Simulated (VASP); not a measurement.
# Ir (Fm-3m) in VASP: single point with PBEsol

Aim: the single point of Ir with PBEsol.

Program: VASP 6.6.1. These are calculated values, not measurements. Logs are shortened: lines on timing, memory, paths and dates and some standing lists are left out, and cuts for length are marked.

### 1 The cell of the first run

Symmetry: Fm-3m, No. 225, cubic system. Conventional cell: a = 3.830 Å, b = 3.830 Å, c = 3.830 Å, α = 90.00°, β = 90.00°, γ = 90.00°. Within 3.6 Å of Ir (site symmetry m-3m) lie 12 Ir at 2.71 Å.

### 2 Single point, PBEsol

Contents of INCAR:

```
SYSTEM = Ir
ALGO = Normal
EDIFF = 1E-6
ENCUT = 560
GGA = PS
GGA_COMPAT = .False.
ISIF = 2
ISMEAR = 0
LASPH = .True.
LCHARG = .True.
LELF = .True.
LREAL = .False.
LVHAR = .True.
LWAVE = .False.
NBANDS = 14
NELM = 120
PREC = Accurate
SIGMA = 0.1
```

Contents of KPOINTS:

```
k-points
0
Gamma
  18 18 18
  0 0 0
```

Contents of POSCAR:

```
Ir
1.0
    0.0000000000      1.9150345144      1.9150345144
    1.9150345144      0.0000000000      1.9150345144
    1.9150345144      1.9150345144      0.0000000000
Ir
1
Direct
    0.0000000000      0.0000000000      0.0000000000
```

Potentials or basis: VASP PAW PBE potentials, release 64 (Ir_sv_GW).

The run is started by

```
$ cat potpaw_PBE.64/Ir_sv_GW/POTCAR > POTCAR
$ mpirun -np 1 vasp_std > vasp.out
```

OUTCAR:

```text
SYSTEM = Ir
   EDIFF = 1E-6
   ENCUT = 560
   GGA = PS
   ISIF = 2
   ISMEAR = 0
   LASPH = .True.
   LREAL = .False.
   NELM = 120
   PREC = Accurate

 ion  position               nearest neighbor table
   1  0.000  0.000  0.000-

  LATTYP: Found a face centered cubic cell.
 ALAT       =     3.8300690288

  Lattice vectors:

 A1 = (   0.0000000000,   1.9150345144,   1.9150345144)
 A2 = (   1.9150345144,   0.0000000000,   1.9150345144)
 A3 = (   1.9150345144,   1.9150345144,   0.0000000000)

Analysis of symmetry for initial positions (statically):
=====================================================================
 Subroutine PRICEL returns:
 Original cell was already a primitive cell.

 Routine SETGRP: Setting up the symmetry group for a
 face centered cubic supercell.

 Subroutine GETGRP returns: Found 48 space group operations
 (whereof 48 operations were pure point group operations)
 out of a pool of 48 trial point group operations.

The static configuration has the point symmetry O_h .

Analysis of symmetry for dynamics (positions and initial velocities):
=====================================================================
 Subroutine PRICEL returns:
 Original cell was already a primitive cell.

 Routine SETGRP: Setting up the symmetry group for a
 face centered cubic supercell.

 Subroutine GETGRP returns: Found 48 space group operations
 (whereof 48 operations were pure point group operations)
 out of a pool of 48 trial point group operations.

The dynamic configuration has the point symmetry O_h .

 Subroutine INISYM returns: Found 48 space group operations
 (whereof 48 operations are pure point group operations),
 and found     1 'primitive' translations

----------------------------------------------------------------------------------------

                                     Primitive cell

  volume of cell :      14.0462

  direct lattice vectors                    reciprocal lattice vectors
     0.000000000  1.915034514  1.915034514    -0.261091900  0.261091900  0.261091900
     1.915034514  0.000000000  1.915034514     0.261091900 -0.261091900  0.261091900
     1.915034514  1.915034514  0.000000000     0.261091900  0.261091900 -0.261091900

  length of vectors
     2.708267783  2.708267783  2.708267783     0.452224436  0.452224436  0.452224436

  position of ions in fractional coordinates (direct lattice)
     0.000000000  0.000000000  0.000000000

  ion indices of the primitive-cell ions
   primitive index   ion index
                 1           1

----------------------------------------------------------------------------------------

 KPOINTS: k-points

Automatic generation of k-mesh.
 Grid dimensions read from file:
 generate k-points for:   18   18   18

 Generating k-lattice:

  Cartesian coordinates                     Fractional coordinates (reciprocal lattice)
    -0.014505106  0.014505106  0.014505106     0.055555556  0.000000000  0.000000000
     0.014505106 -0.014505106  0.014505106     0.000000000  0.055555556  0.000000000
     0.014505106  0.014505106 -0.014505106     0.000000000  0.000000000  0.055555556

  Length of vectors
     0.025123580  0.025123580  0.025123580

  Shift w.r.t. Gamma in fractional coordinates (k-lattice)
     0.000000000  0.000000000  0.000000000

 Subroutine IBZKPT returns following result:
 ===========================================

 Found    195 irreducible k-points:

 Following reciprocal coordinates:
            Coordinates               Weight
  0.000000  0.000000  0.000000      1.000000
  0.055556  0.000000  0.000000      8.000000
  0.111111  0.000000  0.000000      8.000000
  0.166667  0.000000  0.000000      8.000000
  0.222222  0.000000  0.000000      8.000000
  0.277778  0.000000  0.000000      8.000000
[... 16 lines left out ...]
 -0.277778  0.055556  0.000000     24.000000
 -0.222222  0.055556  0.000000     24.000000
 [... further k-points ...]
   k-points           NKPTS =    195   k-points in BZ     NKDIM =    195   number of bands    NBANDS=     14
   number of dos      NEDOS =    301   number of ions     NIONS =      1
   total plane-waves  NPLWV =  13824
   dimension x,y,z NGX =    24 NGY =   24 NGZ =   24
   dimension x,y,z NGXF=    48 NGYF=   48 NGZF=   48
   ions per type =               1
   NGX,Y,Z   is equivalent  to a cutoff of  14.73, 14.73, 14.73 a.u.
   NGXF,Y,Z  is equivalent  to a cutoff of  29.46, 29.46, 29.46 a.u.
 SYSTEM =  Ir
   PREC   = accura    normal or accurate (medium, high low for compatibility)
   ISTART =      0    job   : 0-new  1-cont  2-samecut
   ICHARG =      2    charge: 1-file 2-atom 10-const
   ISPIN  =      1    spin polarized calculation?
   LNONCOLLINEAR =      F non collinear calculations
   LSORBIT =      F    spin-orbit coupling
   LASPH  =      T    aspherical Exc in radial PAW
   ENCUT  =  560.0 eV  41.16 Ry    6.42 a.u.   5.23  5.23  5.23*2*pi/ulx,y,z
   NELM   =    120;   NELMIN=  2; NELMDL= -5     # of ELM steps
   EDIFF  = 0.1E-05   stopping-criterion for ELM
   LREAL  =      F    real-space projection
   EDIFFG = 0.1E-04   stopping-criterion for IOM
   NSW    =      0    number of steps for IOM
   IBRION =     -1    ionic relax: 0-MD 1-quasi-New 2-CG
   NFREE  =      0    steps in history (QN), initial steepest desc. (CG)
   ISIF   =      2    stress and relaxation
   ISYM   =      2    0-nonsym 1-usesym 2-fastsym
   POTIM  = 0.5000    time-step for ionic-motion
   TEBEG  =    0.0;   TEEND  =   0.0 temperature during run
   PSTRESS=    0.0 pullay stress
   NELECT =      17.0000    total number of electrons
   NUPDOWN=      -1.0000    fix difference up-down
   EMIN   =  10.00;   EMAX   =-10.00  energy-range for DOS
   EFERMI =   0.00;   METHOD = LEGACY
   ISMEAR =     0;   SIGMA  =   0.10  broadening in eV -4-tet -1-fermi 0-gaus
   EFERMI_NEDOS =   21; number of points for ismear=-14 and -15
   IALGO  =     38    algorithm
   IMIX   =      4    mixing-type and parameters
     AMIX     =   0.40;   BMIX     =  1.00
     AMIX_MAG =   1.60;   BMIX_MAG =  1.00
  volume/ion in A,a.u.               =      14.05        94.79
  Fermi-wavevector in a.u.,A,eV,Ry     =   1.744635  3.296882 41.412741  3.043751
  Thomas-Fermi vector in A             =   2.816477
   LORBIT       =      0    0 simple, 1 ext, 2 COOP (PROOUT), +10 PAW based schemes
   GGA     = PS    functional components
   LHFCALC =     F    Hartree Fock is set to
   AEXX    =    0.0000 exact exchange contribution
   IVDW    =     0    specifies the selected vdW correction
   LEPSILON=     F    determine dielectric tensor
   LRPA    =     F    only Hartree local field effects (RPA)
 non-spin polarized calculation
 Gauss-broadening in eV      SIGMA  =   0.10
  energy-cutoff  :      560.00
  volume of cell :       14.05
 maximum number of plane-waves:       444
 NGX is ok and might be reduce to    24

 number of electron      17.0000000 magnetization

 Free energy of the ion-electron system (eV)
  ---------------------------------------------------
  ext. energy  EPLUGINS =         0.00000000
  ---------------------------------------------------
  free energy    TOTEN  =       -10.40276229 eV

  energy without entropy =      -10.39777570  energy(sigma->0) =      -10.40026900

 E-fermi :  12.9124     XC(G=0): -14.7520

 val. band max:       12.9055539080   @ k =   0.5000   0.2222   0.1111
 cond. band min:      12.9230803944   @ k =   0.3333   0.1111   0.0556
 fundamental gap:      0.0175264864
 Fermi energy:        12.9124261159

 k-point     1 :       0.0000    0.0000    0.0000
  band No.  band energies     occupation
      1     -80.1704      2.00000
      2     -36.5458      2.00000
      3     -36.5458      2.00000
      4     -36.5458      2.00000
      5       1.6252      2.00000
      6       8.9370      2.00000
      7       8.9370      2.00000
      8       8.9370      2.00000
      9      11.6803      2.00000
     10      11.6803      2.00000
     11      26.4411      0.00000
     12      31.9856      0.00000
     13      31.9856      0.00000
     14      31.9856      0.00000

 k-point     2 :       0.0556    0.0000    0.0000
  band No.  band energies     occupation
      1     -80.1684      2.00000
      2     -36.5711      2.00000
      3     -36.5492      2.00000
      4     -36.5492      2.00000
      5       1.7648      2.00000
      6       8.8607      2.00000
      7       8.9974      2.00000
      8       8.9974      2.00000
      9      11.6396      2.00000
     10      11.6396      2.00000
     11      26.6859      0.00000
     12      31.3378      0.00000
     13      32.2206      0.00000
     14      32.2206      0.00000

 k-point     3 :       0.1111    0.0000    0.0000
  band No.  band energies     occupation
      1     -80.1631      2.00000
      2     -36.6446      2.00000
      3     -36.5594      2.00000
      4     -36.5594      2.00000
      5       2.1687      2.00000
      6       8.6653      2.00000
      7       9.1557      2.00000
      8       9.1557      2.00000
      9      11.5502      2.00000
     10      11.5502      2.00000
     11      27.3588      0.00000
     12      30.0109      0.00000
     13      32.9068      0.00000
     14      32.9068      0.00000

 k-point     4 :       0.1667    0.0000    0.0000
  band No.  band energies     occupation
      1     -80.1537      2.00000
      2     -36.7540      2.00000
      3     -36.5745      2.00000
      4     -36.5745      2.00000
      5       2.7866      2.00000
      6       8.4447      2.00000
      7       9.3340      2.00000
      8       9.3340      2.00000
      9      11.5132      2.00000
     10      11.5132      2.00000
     11      28.0906      0.00000
     12      28.7605      0.00000
     13      33.9910      0.00000
     14      33.9910      0.00000

 k-point     5 :       0.2222    0.0000    0.0000
  band No.  band energies     occupation
      1     -80.1431      2.00000
      2     -36.8882      2.00000
      3     -36.5934      2.00000
      4     -36.5934      2.00000
      5       3.5105      2.00000
      6       8.3484      2.00000
      7       9.4093      2.00000
      8       9.4093      2.00000
      9      11.6724      2.00000
     10      11.6724      2.00000
     11      27.0200      0.00000
[... 276 lines left out ...]
 k-point    22 :      -0.3333    0.0556    0.0000
  band No.  band energies     occupation
      1     -80.1158      2.00000
      2     -37.1924      2.00000
      3     -36.6638      2.00000
      4     -36.6313      2.00000
      5       4.7208      2.00000
      6       9.0319      2.00000
      7       9.1747      2.00000
      8       9.4455      2.00000
      9      12.4955      2.00000
     10      13.4167      0.00000
     11      23.5498      0.00000
     12      27.6755      0.00000
     13      33.1796      0.00000
     14      35.1041      0.00000

 k-point    23 :      -0.2778    0.0556    0.0000
  band No.  band energies     occupation
      1     -80.1262      2.00000
      2     -37.0725      2.00000
      3     -36.6472      2.00000
      4     -36.6115      2.00000
      5       4.4369      2.00000
      6       8.6020      2.00000
      7       9.2488      2.00000
      8       9.3581      2.00000
      9      11.8608      2.00000
     10      12.7952      1.90272
     11      25.2232      0.00000
     12      28.7583      0.00000
     13      34.3483      0.00000
     14      36.0714      0.00000

 k-point    24 :      -0.2222    0.0556    0.0000
  band No.  band energies     occupation
      1     -80.1375      2.00000
      2     -36.9375      2.00000
      3     -36.6267      2.00000
      4     -36.5913      2.00000
      5       3.8631      2.00000
      6       8.2533      2.00000
      7       9.3982      2.00000
      8       9.4908      2.00000
      9      11.3714      2.00000
     10      12.2472      2.00000
     11      26.6989      0.00000
     12      29.3557      0.00000
     13      34.5376      0.00000
     14      35.7198      0.00000

 [... further k-points ...]

------------------------ aborting loop because EDIFF is reached ----------------------------------------

  FORCE on cell =-STRESS in cart. coord.  units (eV):
  Direction    XX          YY          ZZ          XY          YZ          ZX
  --------------------------------------------------------------------------------------
  -------------------------------------------------------------------------------------
  Total       -0.1625232     -0.1625232     -0.1625232      0.0000000      0.0000000     -0.0000000
  in kB      -18.5381440    -18.5381440    -18.5381440      0.0000000      0.0000000     -0.0000000
  external PRESSURE =     -18.5381440 kB  Pullay stress =       0.0000000 kB

 VOLUME and BASIS-vectors are now :
 -----------------------------------------------------------------------------
  energy-cutoff  :      560.00
  volume of cell :       14.05
      direct lattice vectors                 reciprocal lattice vectors
     0.000000000  1.915034514  1.915034514    -0.261091900  0.261091900  0.261091900
     1.915034514  0.000000000  1.915034514     0.261091900 -0.261091900  0.261091900
     1.915034514  1.915034514  0.000000000     0.261091900  0.261091900 -0.261091900

 POSITION                                       TOTAL-FORCE (eV/Angst)
 -----------------------------------------------------------------------------------
      0.00000      0.00000      0.00000        -0.000000     -0.000000     -0.000000
 -----------------------------------------------------------------------------------
    total drift:                                0.000000      0.000000     -0.000000

  FREE ENERGIE OF THE ION-ELECTRON SYSTEM (eV)
  ---------------------------------------------------
  free  energy   TOTEN  =       -10.4027622898 eV

  energy  without entropy=      -10.3977757043  energy(sigma->0) =      -10.40026900
```

It took 22 s on 1 thread of Intel Xeon Platinum 8488C (Sapphire Rapids), shared host; peak memory 0.18 GiB.

Results:

* Free energy: -10.4028 eV
* Pressure: -1.9 GPa
* Band gap on the k mesh: zero (an odd number of electrons rules out a gap without spin polarisation)

Caveat: the PAW data sets were made with another functional, which shifts forces and pressure a little; spin-orbit coupling is left out, which moves the levels of the heavy elements.
